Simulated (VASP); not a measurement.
A run of VASP 6.6.1 is set up as follows.

The input POSCAR:

```
YSb2
1.0
    1.8012540000     -3.1850150000      0.0000000000
    1.8012540000      3.1850150000      0.0000000000
    0.0000000000      0.0000000000      7.5164550000
Sb Y
2 1
Direct
    0.0000000000      0.5000000000      0.3262350000
    0.5000000000      0.0000000000      0.6737650000
    0.0000000000      0.0000000000      0.0000000000
```

Contents of INCAR.step1:

```
PREC = Accurate
ENCUT = 400
EDIFF = 1E-5
ISMEAR = 0
SIGMA = 0.05
LREAL = False
LASPH = True
NELM = 120
ALGO = Normal
ISIF = 2
LWAVE = True
NBANDS = 28
GGA = PE
GGA_COMPAT = False
```

The input INCAR.step2:

```
PREC = Accurate
ENCUT = 400
EDIFF = 1E-6
ISMEAR = 0
SIGMA = 0.05
LREAL = False
LASPH = True
NELM = 120
ALGO = Normal
ISIF = 2
LWAVE = False
LCHARG = True
GGA = PE
LHFCALC = True
HFSCREEN = 0.2079
PRECFOCK = Normal
LELF = True
LVHAR = True
NBANDS = 28
ISTART = 1
GGA_COMPAT = False
```

File KPOINTS:

```
regular mesh
0
Gamma
  5 5 2
```

Potentials or basis: VASP PAW PBE potentials, release 64 (Sb_d_GW, Y_sv).

Run with:

```console
$ cat potpaw_PBE.64/Sb_d_GW/POTCAR potpaw_PBE.64/Y_sv/POTCAR > POTCAR
$ cp INCAR.step1 INCAR
$ mpirun -np 1 vasp_std > vasp.out
$ cp INCAR.step2 INCAR
$ mpirun -np 1 vasp_std > vasp.out
```

(1) Estimate the band gap on the k mesh.

(2) Predict the largest force.

## Answers

(1) zero (an odd number of electrons rules out a gap without spin polarisation).

(2) 0.216 eV/Å.

Caveat: the k points lie up to 0.42 Å⁻¹ apart, too coarse for converged energies and pressures of a metal; the PAW data sets were made with another functional, which shifts forces and pressure a little; spin-orbit coupling is left out, which moves the levels of the heavy elements; an odd number of electrons without spin polarisation forces a metal; a magnetic or distorted state may lie lower.

Time and hardware: the HSE06 single point behind this (3 atoms in its input) took 64 min of wall time on one MPI rank of Intel Xeon Platinum 8375C (Ice Lake). The host was shared with other jobs, which can slow a run.
